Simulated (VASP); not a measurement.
A run of VASP 6.6.1:

File INCAR:

```
SYSTEM = TaS2
  ALGO = Normal
  DIPOL = 0.5 0.5 0.378
  EDIFF = 1E-6
  ENCUT = 400
  GGA = PS
  GGA_COMPAT = .False.
  IDIPOL = 3
  ISIF = 2
  ISMEAR = 0
  IVDW = 13
  LASPH = .True.
  LCHARG = .False.
  LDIPOL = .True.
  LREAL = .False.
  LWAVE = .False.
  NBANDS = 18
  NELM = 120
  NELMDL = -8
  PREC = Accurate
  SIGMA = 0.04
```

KPOINTS

```
k-points
0
Gamma
  12 12 1
  0 0 0
```

The input POSCAR:

```
TaS2
1.0
    3.2356025453      0.0000000000      0.0000000000
   -1.6178012726      2.8021140008      0.0000000000
    0.0000000000      0.0000000000     24.5200000000
S Ta
2 1
Direct
    0.6666666667      0.3333333333      0.3139692346
    0.6666666667      0.3333333333      0.4425728285
    0.3333333333      0.6666666667      0.3783925085
```

Potentials or basis: VASP PAW PBE potentials, release 64 (S, Ta_pv).

Command:

```console
$ cat potpaw_PBE.64/S/POTCAR potpaw_PBE.64/Ta_pv/POTCAR > POTCAR
$ mpirun -np 1 vasp_std > vasp.out
```

Hardware: 1 thread of Intel Xeon 8259CL (shared host).

Task: How long does it take, and how much memory?

Result: Run time: 3 min on 1 thread of Intel Xeon 8259CL, on a shared host, peak memory 0.29 GiB. Counts: scf iterations 27, k points 19.
